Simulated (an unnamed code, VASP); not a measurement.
One calculation of KBr, two programs

POSCAR

```
KBr
1.0
    4.5592982998     -0.0284956144      0.0000000000
   -2.3043270759      3.9627159583      0.0000000000
    0.0000000000      0.0000000000      8.0200647660
K Br
2 2
Direct
    0.0000000000      0.0000000000      0.0000000000
    0.0000000000      0.0000000000      0.5000000000
    0.3305815304      0.6666255003      0.2500000000
    0.6694184696      0.3333744997      0.7500000000
```

INCAR.step1

```
  PREC = Accurate
  ENCUT = 520
  ISMEAR = 0
  SIGMA = 0.01
  LREAL = False
  LASPH = True
  NELM = 80
  NBANDS = 24
  GGA = PE
  ALGO = Normal
  EDIFF = 1E-4
  LWAVE = True
  LCHARG = False
```

File INCAR.step2:

```
  PREC = Accurate
  ENCUT = 520
  EDIFF = 1E-6
  ISMEAR = 0
  SIGMA = 0.01
  LREAL = False
  LASPH = True
  NELM = 80
  ALGO = Normal
  ISIF = 2
  LWAVE = False
  LCHARG = False
  METAGGA = R2SCAN
  LMIXTAU = True
  NBANDS = 24
  ISTART = 1
```

The input KPOINTS:

```
regular mesh
0
Gamma
  6 6 4
```

Input for the unnamed code:

```yaml
crystal:
  lattice:
    - [4.5592982998, -0.0284956144, 0.0]
    - [-2.3043270759, 3.9627159583, 0.0]
    - [0.0, 0.0, 8.020064766]
  atoms:
    - { symbol: K, position: [0.0, 0.0, 0.0] }
    - { symbol: K, position: [0.0, 0.0, 0.5] }
    - { symbol: Br, position: [0.3305815304, 0.6666255003, 0.25] }
    - { symbol: Br, position: [0.6694184696, 0.3333744997, 0.75] }
kpoints:
  mp_grid: { grid: [6, 6, 4] }
  band_path:
    path:
      - [0.0, 0.0, 0.0]
      - [0.5, 0.0, 0.0]
      - [0.3333333333, 0.3333333333, 0.0]
      - [0.0, 0.0, 0.5]
      - [0.5, 0.0, 0.5]
      - [0.3333333333, 0.3333333333, 0.5]
    npoints: 1
hamiltonian:
  xc: r2scan
scf:
  occupations: { method: fixed }
  n_extra_bands: 5
output:
  forces: true
  stress: true
  eigenvalues: true
```

Change from the starting cell: shear_xy strain -1.2%.

Alike in both runs: task single point; functional r2SCAN; k mesh 6 × 6 × 4; no spin polarisation.

|  | VASP | unnamed code |
| --- | --- | --- |
| version | VASP 6.6.1 | unnamed code |
| potentials or method | VASP PAW PBE potentials, release 64 (K_sv, Br) | plane waves, PAW |
| plane-wave cutoff (eV) | 520 | 500 |
| occupations | gaussian, width 0.01 eV | fixed |
| valence electrons in the cell | 32 | 32 |

|  | VASP | unnamed code | unnamed code less VASP |
| --- | --- | --- | --- |
| gap on the k mesh at the Fermi level (eV) | 4.98 | 4.98 | -0.002 |
| pressure (GPa) | 0.0 | 0.0 | +0.01 |
| traceless stress, the component that is largest in VASP (GPa) | 0.07 | 0.07 | 0.000 |

VASP's potentials were made for PBE, not for r2SCAN.

Run times:

|  | unnamed code | VASP |
| --- | --- | --- |
| wall time | 6.4 s | not given |
| run on | 4 threads | 1 core |
| processor | not recorded | AMD EPYC 9R45 (Zen 5) |
| launch command | `dft run input.yaml --threads 4 --pin off --max-ram 3686MiB --backend cpu --events-out ev --progress --plain --runs-dir out` | `mpirun -np 1 vasp_std > vasp.out` |

Each run was timed once on a host shared with other jobs, which can slow it. A time includes anything else that the run computed. The unnamed code was a development build.
